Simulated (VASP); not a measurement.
## PbSe: elastic constants with PBE

Crystal: PbSe.

```
CELL_PARAMETERS angstrom
0.00000 3.06065 3.06065
3.06065 0.00000 3.06065
3.06065 3.06065 0.00000
ATOMIC_POSITIONS crystal
Pb 0.00000 0.00000 0.00000
Se 0.50000 0.50000 0.50000
```

```yaml
Program: VASP 6.6.1
Task: elastic constants
Functional: PBE
Potentials_or_basis: VASP PAW PBE potentials, release 64 (Pb_d, Se)
Cutoff: 500 eV
k_mesh: 6 × 6 × 6
Occupations: fermi-dirac, width 0.05 eV
Spin: no spin polarisation
Dipole_correction: no
Ions_in_elastic_constants: relaxed
Further_INCAR_settings: ALGO = Normal; EDIFF = 1e-08; IBRION = 6; POTIM = 0.015; NSW = 1; ISIF = 3
```

```json
{"Elastic constants C11, C12, C44": "143, 13, 16 GPa", "Voigt bulk modulus": "57 GPa", "Highest phonon frequency at Γ, LO-TO splitting left out": "41 cm⁻¹"}
```

Phonon frequencies in cm⁻¹ (negative: imaginary):
| q point | frequencies |
| --- | --- |
| (0.000, 0.000, 0.000) | 0 0 0 41 41 41 |

Elastic tensor in Voigt notation (GPa, in the Cartesian axes of the cell as first typed):
```
143  13  13   0   0   0
 13 143  13   0   0   0
 13  13 143   0   0   0
  0   0   0  16   0   0
  0   0   0   0  16   0
  0   0   0   0   0  16
```

Clamped-ion elastic tensor (GPa):
```
143  13  13   0   0   0
 13 143  13   0   0   0
 13  13 143   0   0   0
  0   0   0  16   0   0
  0   0   0   0  16   0
  0   0   0   0   0  16
```

It took 4.6 min on 1 thread of Intel Xeon 8259CL (shared host), peak memory 0.25 GiB.

Note on the elastic constants: the cell is under a pressure of 2.4 GPa, the mean of the first three numbers on OUTCAR's first "in kB" line. With IBRION = 6, VASP's tables follow a convention in which the nine constants of the upper-left block (C11, C12, …, C33) lack the cell's pressure, while stability, moduli and sound speeds follow from the slopes of stress against strain, which include it. So 2.4 GPa was added to those nine, and the others, such as C44, are unchanged. That makes C11 143 GPa in place of 141, and the Voigt bulk modulus 57 GPa in place of 54.

Caveat: the cell is under stress, which shifts elastic constants.
